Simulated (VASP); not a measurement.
# Ga12HO18 (a cell with a defect) in VASP: a series of runs, part 2 of 2

VASP 6.6.1.

## 4. Single point, PBE

File INCAR:

```
SYSTEM = Ga12HO18
PREC     = Accurate       ! precision mode
ENCUT    = 520            ! plane-wave cutoff, eV
EDIFF    = 1E-6           ! SCF threshold, eV
ISMEAR   = -1             ! smearing method
SIGMA    = 0.01           ! smearing width, eV
LREAL    = Auto         
LASPH    = .True.         ! aspherical terms in the spheres
NELM     = 120            ! most SCF steps
ALGO     = Normal         ! electronic algorithm
ISIF     = 2              ! what is computed and relaxed
LWAVE    = .False.        ! write WAVECAR
LCHARG   = .False.        ! write CHGCAR
GGA      = PE             ! functional
NBANDS   = 154            ! bands
NELECT   = 266.0        
GGA_COMPAT= .False.
```

File KPOINTS:

```
Automatic mesh
0
Gamma
  1 1 1
  0 0 0
```

File POSCAR:

```
Ga12HO18
1.0
    0.0000000000      9.2496621800      0.0000000000
   -1.3977182400      0.0000000000      5.7085775500
    6.2279771500     -1.5416103600      0.0067278600
Ga O H
12 18 1
Direct
    0.1151528656      0.6808437875      0.6897235573
    0.2194245729      0.3260200571      0.3155236189
    0.3042592756      0.2078365205      0.8209164743
    0.0169247992      0.7961270574      0.1822883077
    0.4506371932      0.6870130516      0.6902825980
    0.5484201009      0.3194643877      0.3165537167
    0.6358898701      0.2116464200      0.8251854352
    0.3616702077      0.7967483315      0.1753225884
    0.7772274501      0.6871824639      0.6717882402
    0.8860337738      0.3104827755      0.3190679222
    0.9719449092      0.2089709302      0.8287966102
    0.7095745939      0.7973176810      0.1823197272
    0.1633206825      0.7411866573      0.0154086489
    0.1674723925      0.2691665942      0.9892700234
    0.2756357111      0.4316906151      0.6488490347
    0.0648954053      0.5696272429      0.3603776138
    0.0541195651      0.1173185812      0.2991480498
    0.2833439413      0.8915328694      0.6958389332
    0.5074988278      0.7442952098      0.0164668075
    0.4968619333      0.2662507317      0.9919128883
    0.5993179375      0.4295142600      0.6461503021
    0.3929627431      0.5777290084      0.3569073465
    0.3812754705      0.1115248186      0.3115085140
    0.6119126093      0.8998593215      0.6772862117
    0.8283461069      0.7228118980     -0.0230385763
    0.8313431897      0.2612300590      0.9942601787
    0.9415798504      0.4213327677      0.6426632205
    0.7211293181      0.5659143605      0.3564354683
    0.7114272703      0.1169879531      0.3065535962
    0.9511898857      0.8937601521      0.6909101859
    0.8930248501      0.8608023977      0.3599641047
```

On the command line:

```
$ cat potpaw_PBE.64/Ga_d/POTCAR potpaw_PBE.64/O/POTCAR potpaw_PBE.64/H/POTCAR > POTCAR
$ mpirun -np 1 vasp_gam > vasp.out
```

Wall time 2.5 min (1 thread of Intel Xeon 8481C, shared host); peak memory 0.38 GiB.

Results (log left out):

```
Free energy   : -171.6678 eV
Largest force : 0.024 eV/Å
```

Forces on the atoms (eV/Å):
```
Ga   0.011  0.002 -0.003
Ga  -0.012  0.014 -0.006
Ga  -0.007  0.004 -0.006
Ga   0.006 -0.002  0.009
Ga   0.004 -0.006  0.002
Ga  -0.019 -0.009 -0.008
Ga  -0.003 -0.008 -0.002
Ga   0.008  0.004  0.007
Ga   0.003 -0.005 -0.010
Ga  -0.016 -0.001  0.002
Ga   0.001  0.005  0.001
Ga   0.010 -0.004  0.009
O   -0.010 -0.007 -0.006
O    0.013 -0.009  0.009
O    0.004  0.001 -0.004
O   -0.007 -0.014  0.002
O    0.012  0.000 -0.020
O   -0.006  0.002  0.017
O   -0.006  0.004 -0.007
O    0.016  0.005  0.016
O    0.004  0.012 -0.004
O   -0.004 -0.001  0.000
O    0.018 -0.005 -0.009
O   -0.016  0.012  0.011
O   -0.015  0.001 -0.012
O    0.009 -0.003  0.005
O    0.013 -0.001  0.010
O   -0.016  0.001 -0.003
O    0.014  0.005 -0.015
O   -0.020  0.001  0.013
H    0.012  0.000  0.003
```

Levels at points of the mesh, in eV from the Fermi level:
```
           k point  band 129  band 130  band 131  band 132  band 133  band 134  band 135  band 136  band 137  band 138
(0.00, 0.00, 0.00)     -1.19     -0.96     -0.93     -0.87     -0.31      1.77      4.28      4.44      4.74      4.98
```

Caveat: the k points lie up to 1.10 Å⁻¹ apart, too coarse for converged energies, forces and pressures; the cell carries a net charge on a neutralising background, which shifts energy and pressure; the cell is charged against a uniform background, so pressure and absolute levels hang on convention.

## 5. Single point, PBE

File INCAR:

```
SYSTEM = Ga12HO18
  ALGO = Normal
  EDIFF = 1E-6
  ENCUT = 520
  GGA = PE
  GGA_COMPAT = .FALSE.
  ISIF = 2
  ISMEAR = -1
  LASPH = .TRUE.
  LCHARG = .TRUE.
  LELF = .TRUE.
  LREAL = Auto
  LVHAR = .TRUE.
  LWAVE = .FALSE.
  NBANDS = 154
  NELECT = 266.0
  NELM = 120
  PREC = Accurate
  SIGMA = 0.01
```

File KPOINTS:

```
k-points
0
G
  1 1 1
  0 0 0
```

File POSCAR:

```
Ga12HO18
1.0
    0.0000000000      9.2496621800      0.0000000000
   -1.3977182400      0.0000000000      5.7085775500
    6.2279771500     -1.5416103600      0.0067278600
Ga O H
12 18 1
Direct
    0.1217024278      0.6784315373      0.6773263666
    0.2153037647      0.3019016072      0.3255511917
    0.3012759475      0.2022683570      0.8270680909
    0.0281568224      0.7848188716      0.1673056318
    0.4484140995      0.6889683920      0.6785968520
    0.5429024192      0.3033639043      0.3144575221
    0.6338471561      0.2079416333      0.8203292483
    0.3625930832      0.7827386637      0.1748901901
    0.7689308846      0.6760783826      0.6703651902
    0.8783464156      0.3226614247      0.3169261401
    0.9721524329      0.2407732262      0.8380623442
    0.6962555589      0.7988866896      0.1697982302
    0.1656190378      0.7402879497     -0.0031466124
    0.1658261948      0.2576222226      1.0061986627
    0.2678669100      0.4229907178      0.6477073927
    0.0600751306      0.5635790928      0.3479625447
    0.0411559202      0.0958772919      0.3366663668
    0.2832423641      0.8912309313      0.6751201277
    0.5001659943      0.7380061321      0.0008565593
    0.4971269675      0.2589558174      0.9944669224
    0.6041177083      0.4295998786      0.6423703058
    0.3929398290      0.5628699928      0.3533063148
    0.3800309658      0.0960096496      0.3208255892
    0.6139340332      0.8961639441      0.6725210433
    0.8338277322      0.7533541594     -0.0088648608
    0.8295982086      0.2647063936      0.9960111936
    0.9362081708      0.4536242553      0.6526236044
    0.7323797906      0.5803793534      0.3504015438
    0.7140564032      0.1112695646      0.3197244389
    0.9661678348      0.9318100779      0.6481865371
    0.9877595234      0.9864702624      0.5185907721
```

On the command line:

```
$ cat potpaw_PBE.64/Ga_d/POTCAR potpaw_PBE.64/O/POTCAR potpaw_PBE.64/H/POTCAR > POTCAR
$ mpirun -np 1 vasp_gam > vasp.out
```

It took 2.4 min on 1 thread of Intel Xeon 8481C, shared host; peak memory 0.38 GiB.

It converged, with:

- Free energy: -173.0774 eV
- Largest force: 0.115 eV/Å

Forces in eV/Å, atoms in the order of the input:
```
Ga   0.015 -0.017  0.009
Ga  -0.026  0.031  0.025
Ga  -0.016  0.011 -0.020
Ga   0.014  0.009 -0.004
Ga   0.012 -0.023 -0.004
Ga  -0.025  0.026  0.031
Ga  -0.003  0.005 -0.016
Ga  -0.001 -0.025 -0.006
Ga   0.003  0.032  0.040
Ga  -0.013  0.032 -0.001
Ga   0.016  0.000 -0.021
Ga   0.007 -0.001 -0.014
O   -0.003  0.021  0.015
O    0.011  0.008  0.013
O   -0.003  0.023  0.017
O    0.003 -0.003  0.006
O    0.040 -0.020 -0.014
O   -0.010 -0.001  0.030
O   -0.024  0.008 -0.011
O    0.020  0.005  0.013
O    0.008 -0.004  0.000
O   -0.004 -0.003 -0.018
O    0.016 -0.009  0.017
O   -0.010  0.013  0.017
O   -0.014 -0.012 -0.012
O    0.012 -0.004 -0.004
O    0.005  0.016 -0.011
O   -0.013 -0.022 -0.022
O    0.024  0.014  0.006
O    0.068 -0.078 -0.048
H   -0.109 -0.032 -0.011
```

Levels at points of the mesh, in eV from the Fermi level:
```tsv
k point	band 129	band 130	band 131	band 132	band 133	band 134	band 135	band 136	band 137	band 138
(0.00, 0.00, 0.00)	-2.35	-2.27	-2.20	-2.02	-0.24	3.04	3.07	3.31	3.55	3.69
```

Caveat: the k points lie up to 1.10 Å⁻¹ apart, too coarse for converged energies, forces and pressures; the cell carries a net charge on a neutralising background, which shifts energy and pressure; the cell is charged against a uniform background, so pressure and absolute levels hang on convention.
